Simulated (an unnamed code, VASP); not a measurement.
**MgAg2SnSe4: VASP beside the unnamed code**

The input INCAR:

```
SYSTEM = MgAg2SnSe4
PREC     = Accurate       ! precision mode
ENCUT    = 520            ! plane-wave cutoff, eV
EDIFF    = 1E-6           ! SCF threshold, eV
ISMEAR   = 0              ! smearing method
SIGMA    = 0.01           ! smearing width, eV
LREAL    = .FALSE.        ! projectors in reciprocal space
LASPH    = .TRUE.         ! aspherical terms in the spheres
NELM     = 100            ! most SCF steps
ALGO     = Normal         ! electronic algorithm
ISIF     = 2              ! what is computed and relaxed
LWAVE    = .FALSE.        ! write WAVECAR
LCHARG   = .FALSE.        ! write CHGCAR
GGA      = PE             ! functional
NBANDS   = 41             ! bands
```

File KPOINTS:

```
regular mesh
0
G
  6 6 6
  0 0 0
```

Contents of POSCAR:

```
MgAg2SnSe4
1.0
   -3.1329722650      3.1329722650      6.0885470691
    3.1329722650     -3.1329722650      6.0885470691
    3.1329722650      3.1329722650     -6.0885470691
Ag Mg Sn Se
2 1 1 4
Direct
    0.0000000000      0.0000000000      0.0000000000
    0.7500000000      0.2500000000      0.5000000000
    0.2500000000      0.7500000000      0.5000000000
    0.5000000000      0.5000000000      0.0000000000
    0.1349149478      0.6219402154      1.0080662414
    0.3780597846      0.3861260260      0.5129747324
    0.6138739740      0.1268487064     -0.0080662414
    0.8731512936      0.8650850522      0.4870252676
```

Input for the unnamed code:

```yaml
crystal:
  lattice:
    - [-3.132972265, 3.132972265, 6.0885470691]
    - [3.132972265, -3.132972265, 6.0885470691]
    - [3.132972265, 3.132972265, -6.0885470691]
  atoms:
    - { symbol: Ag, position: [0.0, 0.0, 0.0] }
    - { symbol: Ag, position: [0.75, 0.25, 0.5] }
    - { symbol: Mg, position: [0.25, 0.75, 0.5] }
    - { symbol: Sn, position: [0.5, 0.5, 0.0] }
    - { symbol: Se, position: [0.1349149478, 0.6219402154, 1.0080662414] }
    - { symbol: Se, position: [0.3780597846, 0.386126026, 0.5129747324] }
    - { symbol: Se, position: [0.613873974, 0.1268487064, -0.0080662414] }
    - { symbol: Se, position: [0.8731512936, 0.8650850522, 0.4870252676] }
kpoints:
  mp_grid: { grid: [6, 6, 6] }
hamiltonian:
  xc: pbe
scf:
  occupations: { method: fixed }
  n_extra_bands: 6
output:
  forces: true
  stress: true
  eigenvalues: true
```

Alike in both runs: task single point; functional PBE; k mesh 6 × 6 × 6; no spin polarisation.

|  | VASP | unnamed code |
| --- | --- | --- |
| version | VASP 6.6.1 | unnamed code |
| potentials or method | VASP PAW PBE potentials, release 64 (Ag, Mg, Sn_d, Se) | plane waves, PAW |
| plane-wave cutoff (eV) | 520 | 420 |
| occupations | gaussian, width 0.01 eV | fixed |
| valence electrons in the cell | 62 | 126 |

The unnamed code gave:

| Item | Value |
| --- | --- |
| gap on the k mesh at the Fermi level (eV) | 0.13 |
| pressure (GPa) | -2.3 |
| rms of the force components (eV/Å) | 0.059 |

Problem. What did VASP give for the same quantities?

Solution. gap on the k mesh at the Fermi level (eV): 0.13; pressure (GPa): -2.4; rms of the force components (eV/Å): 0.057.

Atom by atom the forces differ by 0.004 eV/Å (rms over components). VASP's potentials hold 62 valence electrons a cell and the unnamed code's 126, so a difference there can come from the potentials and not from the codes.

Cost of the runs:

|  | VASP | unnamed code |
| --- | --- | --- |
| wall time | not given | 27 s |
| run on | 1 core | 2 threads |
| processor | Intel Xeon 8259CL | Arm Neoverse V2 |
| launch command | `mpirun -np 1 vasp_std > vasp.out` | `dft run input.yaml --threads 2 --pin off --max-ram 3686MiB --backend cpu --events-out ev --progress --plain --runs-dir out` |

Each run was timed once on a shared host, so it is rough. A time includes anything else that the run computed. The unnamed code was a development build.
